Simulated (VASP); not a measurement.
# InP (Imm2) in VASP: a series of runs

Aim: see how the results for InP move with the level of theory and the settings. Levels: RPBE, r2SCAN. Tasks: single point.

Program: VASP 6.6.1. These are calculated values, not measurements. Logs are shortened: lines on timing, memory, paths and dates and some standing lists are left out, and cuts for length are marked.

## 1. The cell of the first run

The structure is orthorhombic, space group Imm2 (No. 44). The conventional cell has a = 4.013 Å, b = 4.307 Å, c = 5.675 Å, α = 90.00°, β = 90.00°, γ = 90.00°. Within 3.3 Å of P (site symmetry mm2) lie 4 In at 2.50 to 2.54 Å. Within 3.3 Å of In (site symmetry mm2) lie 4 P at 2.50 to 2.54 Å.

## 2. Single point, RPBE

The input, INCAR:

```
PREC = Accurate ; ENCUT = 500
EDIFF = 1E-6 ; ISMEAR = 0
SIGMA = 0.02 ; LREAL = False
LASPH = True ; NELM = 120
ALGO = Normal ; ISIF = 2
LWAVE = False ; LCHARG = False
GGA = RP ; ISYM = 0
NBANDS = 16 ; GGA_COMPAT = False
```

The input, KPOINTS:

```
regular mesh
0
Gamma
  9 6 16
```

The input, POSCAR:

```
InP
1.0
    4.0128347829      0.0000000000     -0.0000366385
    0.0000000000      5.6750053739      0.0000070608
    2.0063973832      2.8375054135      2.1537310670
P In
1 1
Direct
    0.0000008338      0.4930567852     -0.0000013517
    0.4999991662      0.7569432148      0.0000013517
```

Potentials or basis: VASP PAW PBE potentials, release 64 (P, In_d).

On the command line:

```
$ cat potpaw_PBE.64/P/POTCAR potpaw_PBE.64/In_d/POTCAR > POTCAR
$ mpirun -np 1 vasp_std > vasp.out
```

OUTCAR:

```text
PREC = Accurate
   ENCUT = 500
   EDIFF = 1E-6
   ISMEAR = 0
   LREAL = False
   LASPH = True
   NELM = 120
   ISIF = 2
   GGA = RP
   ISYM = 0

 ion  position               nearest neighbor table
   1  0.000  0.493  1.000-   2 2.50   2 2.50   2 2.54   2 2.54
   2  0.500  0.757  0.000-   1 2.50   1 2.50   1 2.54   1 2.54

IMPORTANT INFORMATION: All symmetrisations will be switched off!
NOSYMM: (Re-)initialisation of all symmetry stuff for point group C_1.

----------------------------------------------------------------------------------------

                                     Primitive cell

  volume of cell :      49.0470

  direct lattice vectors                    reciprocal lattice vectors
     4.012834783  0.000000000 -0.000036638     0.249198272  0.000000289 -0.232151353
     0.000000000  5.675005374  0.000007061    -0.000002120  0.176211576 -0.232153891
     2.006397383  2.837505414  2.153731067     0.000004239 -0.000000578  0.464307336

  length of vectors
     4.012834783  5.675005374  4.088474647     0.340578962  0.291454882  0.464307336

  position of ions in fractional coordinates (direct lattice)
     0.000000834  0.493056785  0.999998648
     0.499999166  0.756943215  0.000001352

  ion indices of the primitive-cell ions
   primitive index   ion index
                 1           1
                 2           2

----------------------------------------------------------------------------------------

 KPOINTS: regular mesh

Automatic generation of k-mesh.
 Grid dimensions read from file:
 generate k-points for:    9    6   16

 Generating k-lattice:

  Cartesian coordinates                     Fractional coordinates (reciprocal lattice)
     0.027688697  0.000000032 -0.025794595     0.111111111 -0.000000000  0.000000000
    -0.000000353  0.029368596 -0.038692315     0.000000000  0.166666667  0.000000000
     0.000000265 -0.000000036  0.029019208     0.000000000  0.000000000  0.062500000

  Length of vectors
     0.037842107  0.048575814  0.029019208

  Shift w.r.t. Gamma in fractional coordinates (k-lattice)
     0.000000000  0.000000000  0.000000000

 -----------------------------------------------------------------------------
|                                                                             |
|           W    W    AA    RRRRR   N    N  II  N    N   GGGG   !!!           |
|           W    W   A  A   R    R  NN   N  II  NN   N  G    G  !!!           |
|           W    W  A    A  R    R  N N  N  II  N N  N  G       !!!           |
|           W WW W  AAAAAA  RRRRR   N  N N  II  N  N N  G  GGG   !            |
|           WW  WW  A    A  R   R   N   NN  II  N   NN  G    G                |
|           W    W  A    A  R    R  N    N  II  N    N   GGGG   !!!           |
|                                                                             |
|     Your reciprocal lattice and k-lattice belong to different lattice       |
|     classes:                                                                |
|                                                                             |
|        The reciprocal lattice is base-centered monoclinic,                  |
|        whereas your k-lattice is triclinic.                                 |
|                                                                             |
|     Results are often still useful ...                                      |
|                                                                             |
 -----------------------------------------------------------------------------

 WARNING: IBZKPT: internal override: KBLOWUP is changed to .FALSE.
      ... skipping the blow-up phase ...

 Subroutine IBZKPT returns following result:
 ===========================================

 Found    434 irreducible k-points:

 Following reciprocal coordinates:
            Coordinates               Weight
  0.000000  0.000000  0.000000      1.000000
  0.111111 -0.000000  0.000000      2.000000
  0.222222 -0.000000  0.000000      2.000000
  0.333333 -0.000000  0.000000      2.000000
  0.444444 -0.000000  0.000000      2.000000
 -0.000000  0.166667  0.000000      2.000000
[... 16 lines left out ...]
 -0.111111  0.333333  0.000000      2.000000
  0.000000  0.500000  0.000000      1.000000
 [... further k-points ...]
   k-points           NKPTS =    434   k-points in BZ     NKDIM =    434   number of bands    NBANDS=     16
   number of dos      NEDOS =    301   number of ions     NIONS =      2
   total plane-waves  NPLWV =  37800
   dimension x,y,z NGX =    30 NGY =   42 NGZ =   30
   dimension x,y,z NGXF=    60 NGYF=   84 NGZF=   60
   ions per type =               1   1
   NGX,Y,Z   is equivalent  to a cutoff of  12.43, 12.30, 12.20 a.u.
   NGXF,Y,Z  is equivalent  to a cutoff of  24.86, 24.61, 24.40 a.u.
 SYSTEM =  unknown system
   PREC   = accura    normal or accurate (medium, high low for compatibility)
   ISTART =      0    job   : 0-new  1-cont  2-samecut
   ICHARG =      2    charge: 1-file 2-atom 10-const
   ISPIN  =      1    spin polarized calculation?
   LNONCOLLINEAR =      F non collinear calculations
   LSORBIT =      F    spin-orbit coupling
   LASPH  =      T    aspherical Exc in radial PAW
   ENCUT  =  500.0 eV  36.75 Ry    6.06 a.u.   7.32 10.35  7.45*2*pi/ulx,y,z
   NELM   =    120;   NELMIN=  2; NELMDL= -5     # of ELM steps
   EDIFF  = 0.1E-05   stopping-criterion for ELM
   LREAL  =      F    real-space projection
   EDIFFG = 0.1E-04   stopping-criterion for IOM
   NSW    =      0    number of steps for IOM
   IBRION =     -1    ionic relax: 0-MD 1-quasi-New 2-CG
   NFREE  =      0    steps in history (QN), initial steepest desc. (CG)
   ISIF   =      2    stress and relaxation
   ISYM   =      0    0-nonsym 1-usesym 2-fastsym
   POTIM  = 0.5000    time-step for ionic-motion
   TEBEG  =    0.0;   TEEND  =   0.0 temperature during run
   PSTRESS=    0.0 pullay stress
   NELECT =      18.0000    total number of electrons
   NUPDOWN=      -1.0000    fix difference up-down
   EMIN   =  10.00;   EMAX   =-10.00  energy-range for DOS
   EFERMI =   0.00;   METHOD = LEGACY
   ISMEAR =     0;   SIGMA  =   0.02  broadening in eV -4-tet -1-fermi 0-gaus
   EFERMI_NEDOS =   21; number of points for ismear=-14 and -15
   IALGO  =     38    algorithm
   IMIX   =      4    mixing-type and parameters
     AMIX     =   0.40;   BMIX     =  1.00
     AMIX_MAG =   1.60;   BMIX_MAG =  1.00
  volume/ion in A,a.u.               =      24.52       165.49
  Fermi-wavevector in a.u.,A,eV,Ry     =   1.172092  2.214933 18.691676  1.373799
  Thomas-Fermi vector in A             =   2.308526
   LORBIT       =      0    0 simple, 1 ext, 2 COOP (PROOUT), +10 PAW based schemes
   GGA     = RP    functional components
   LHFCALC =     F    Hartree Fock is set to
   AEXX    =    0.0000 exact exchange contribution
   IVDW    =     0    specifies the selected vdW correction
   LEPSILON=     F    determine dielectric tensor
   LRPA    =     F    only Hartree local field effects (RPA)
 non-spin polarized calculation
 Gauss-broadening in eV      SIGMA  =   0.02
  energy-cutoff  :      500.00
  volume of cell :       49.05
 maximum number of plane-waves:      1279
 NGX is ok and might be reduce to    30
   NGX = 15   NGY = 21   NGZ = 15

 number of electron      17.9999998 magnetization

 Free energy of the ion-electron system (eV)
  ---------------------------------------------------
  ext. energy  EPLUGINS =         0.00000000
  ---------------------------------------------------
  free energy    TOTEN  =        -7.60847994 eV

  energy without entropy =       -7.60847994  energy(sigma->0) =       -7.60847994

 E-fermi :   5.9341     XC(G=0):  -9.2406

 val. band max:        5.7689099165   @ k =   0.0000   0.0000   0.0000
 cond. band min:       6.4593544429   @ k =   0.0000   0.0000   0.0000
 fundamental gap:      0.6904445265
 Fermi energy:         5.9341181796

 k-point     1 :       0.0000    0.0000    0.0000
  band No.  band energies     occupation
      1      -8.6881      2.00000
      2      -8.6840      2.00000
      3      -8.6735      2.00000
      4      -8.5247      2.00000
      5      -8.5176      2.00000
      6      -6.0794      2.00000
[... 8 lines left out ...]
     15      14.8110      0.00000
     16      15.2733      0.00000

 k-point     2 :       0.1111   -0.0000    0.0000
  band No.  band energies     occupation
      1      -8.7149      2.00000
      2      -8.6724      2.00000
      3      -8.6613      2.00000
      4      -8.5257      2.00000
      5      -8.5171      2.00000
      6      -5.8878      2.00000
[... 8 lines left out ...]
     15      15.1742      0.00000
     16      15.5185      0.00000

 k-point     3 :       0.2222   -0.0000    0.0000
  band No.  band energies     occupation
      1      -8.7779      2.00000
      2      -8.6385      2.00000
      3      -8.6307      2.00000
      4      -8.5391      2.00000
      5      -8.5074      2.00000
      6      -5.3448      2.00000
[... 8 lines left out ...]
     15      15.4880      0.00000
     16      17.4846      0.00000

 k-point     4 :       0.3333   -0.0000    0.0000
  band No.  band energies     occupation
      1      -8.8398      2.00000
      2      -8.6005      2.00000
      3      -8.5942      2.00000
      4      -8.5576      2.00000
      5      -8.4945      2.00000
      6      -4.5484      2.00000
[... 8 lines left out ...]
     15      15.9258      0.00000
     16      19.0531      0.00000

 k-point     5 :       0.4444   -0.0000    0.0000
  band No.  band energies     occupation
      1      -8.8763      2.00000
      2      -8.5798      2.00000
      3      -8.5687      2.00000
      4      -8.5676      2.00000
      5      -8.4853      2.00000
      6      -3.7814      2.00000
[... 8 lines left out ...]
     15      16.3484      0.00000
     16      17.6371      0.00000

 k-point     6 :      -0.0000    0.1667    0.0000
  band No.  band energies     occupation
      1      -8.7102      2.00000
      2      -8.6760      2.00000
      3      -8.6654      2.00000
      4      -8.5264      2.00000
      5      -8.5147      2.00000
      6      -5.7735      2.00000
[... 8 lines left out ...]
     15      14.3290      0.00000
     16      15.4941      0.00000

 k-point     7 :       0.1111    0.1667    0.0000
  band No.  band energies     occupation
      1      -8.7543      2.00000
      2      -8.6549      2.00000
      3      -8.6445      2.00000
      4      -8.5292      2.00000
      5      -8.5111      2.00000
      6      -5.3549      2.00000
[... 8 lines left out ...]
     15      15.0636      0.00000
     16      16.2112      0.00000

 k-point     8 :       0.2222    0.1667    0.0000
  band No.  band energies     occupation
      1      -8.8111      2.00000
      2      -8.6225      2.00000
      3      -8.6112      2.00000
      4      -8.5430      2.00000
      5      -8.5023      2.00000
      6      -4.6637      2.00000
[... 8 lines left out ...]
     15      15.9000      0.00000
     16      17.6703      0.00000

 k-point     9 :       0.3333    0.1667    0.0000
  band No.  band energies     occupation
      1      -8.8533      2.00000
      2      -8.5970      2.00000
      3      -8.5820      2.00000
      4      -8.5552      2.00000
      5      -8.4956      2.00000
      6      -3.9055      2.00000
[... 8 lines left out ...]
     15      15.9189      0.00000
     16      17.7399      0.00000
[... 172 lines left out ...]
 k-point    19 :       0.4444    0.3333    0.0000
  band No.  band energies     occupation
      1      -8.8408      2.00000
      2      -8.6237      2.00000
      3      -8.6072      2.00000
      4      -8.5255      2.00000
      5      -8.5014      2.00000
      6      -3.8685      2.00000
[... 8 lines left out ...]
     15      16.0622      0.00000
     16      17.0258      0.00000

 k-point    20 :      -0.4444    0.3333    0.0000
  band No.  band energies     occupation
      1      -8.8262      2.00000
      2      -8.6363      2.00000
      3      -8.6269      2.00000
      4      -8.5159      2.00000
      5      -8.5007      2.00000
      6      -4.3208      2.00000
[... 8 lines left out ...]
     15      15.8717      0.00000
     16      16.4908      0.00000

 k-point    21 :      -0.3333    0.3333    0.0000
  band No.  band energies     occupation
      1      -8.7985      2.00000
      2      -8.6461      2.00000
      3      -8.6398      2.00000
      4      -8.5137      2.00000
      5      -8.5095      2.00000
      6      -4.8389      2.00000
[... 8 lines left out ...]
     15      14.6310      0.00000
     16      15.0535      0.00000

 k-point    22 :      -0.2222    0.3333    0.0000
  band No.  band energies     occupation
      1      -8.7706      2.00000
      2      -8.6484      2.00000
      3      -8.6472      2.00000
      4      -8.5274      2.00000
      5      -8.5094      2.00000
      6      -5.1795      2.00000
[... 8 lines left out ...]
     15      14.9186      0.00000
     16      15.6919      0.00000

 k-point    23 :      -0.1111    0.3333    0.0000
  band No.  band energies     occupation
      1      -8.7570      2.00000
      2      -8.6557      2.00000
      3      -8.6474      2.00000
      4      -8.5310      2.00000
      5      -8.5075      2.00000
      6      -5.2318      2.00000
[... 8 lines left out ...]
     15      15.2337      0.00000
     16      16.0472      0.00000

 k-point    24 :       0.0000    0.5000    0.0000
  band No.  band energies     occupation
      1      -8.7912      2.00000
      2      -8.6498      2.00000
      3      -8.6383      2.00000
      4      -8.5227      2.00000
      5      -8.4953      2.00000
      6      -4.4025      2.00000
[... 8 lines left out ...]
     15      15.4743      0.00000
     16      16.7615      0.00000

 [... further k-points ...]

------------------------ aborting loop because EDIFF is reached ----------------------------------------

  FORCE on cell =-STRESS in cart. coord.  units (eV):
  Direction    XX          YY          ZZ          XY          YZ          ZX
  --------------------------------------------------------------------------------------
  -------------------------------------------------------------------------------------
  Total        2.9811937      2.3827438      1.1260764     -0.0000546     -0.0000017     -0.0000708
  in kB       97.3842592     77.8351787     36.7846334     -0.0017820     -0.0000570     -0.0023141
  external PRESSURE =      70.6680238 kB  Pullay stress =       0.0000000 kB

 VOLUME and BASIS-vectors are now :
 -----------------------------------------------------------------------------
  energy-cutoff  :      500.00
  volume of cell :       49.05
      direct lattice vectors                 reciprocal lattice vectors
     4.012834783  0.000000000 -0.000036638     0.249198272  0.000000289 -0.232151353
     0.000000000  5.675005374  0.000007061    -0.000002120  0.176211576 -0.232153891
     2.006397383  2.837505414  2.153731067     0.000004239 -0.000000578  0.464307336

 POSITION                                       TOTAL-FORCE (eV/Angst)
 -----------------------------------------------------------------------------------
      2.00640      5.63560      2.15373         0.000002     -0.031276     -0.000029
      2.00642      4.29566     -0.00001        -0.000002      0.031276      0.000029
 -----------------------------------------------------------------------------------
    total drift:                                0.000001      0.000320      0.000086

  FREE ENERGIE OF THE ION-ELECTRON SYSTEM (eV)
  ---------------------------------------------------
  free  energy   TOTEN  =        -7.6084799426 eV

  energy  without entropy=       -7.6084799426  energy(sigma->0) =       -7.60847994
```

It took 13 min on 1 thread of Intel Xeon 8259CL, shared host; peak memory 0.44 GiB.

What came out:

* Free energy: -7.6085 eV
* Pressure: 7.1 GPa
* Largest force: 0.031 eV/Å
* Band gap on the k mesh: 0.69 eV

Forces on the atoms (eV/Å):
```
P    0.000 -0.031  0.000
In   0.000  0.031  0.000
```

Caveat: the cell stands under pressure; the PAW data sets were made with another functional, which shifts forces and pressure a little; spin-orbit coupling is left out, which moves the levels of the heavy elements; an odd mesh through Γ misses points on the zone boundary, where band edges can lie.

(Part 1 of 2 ends here.)
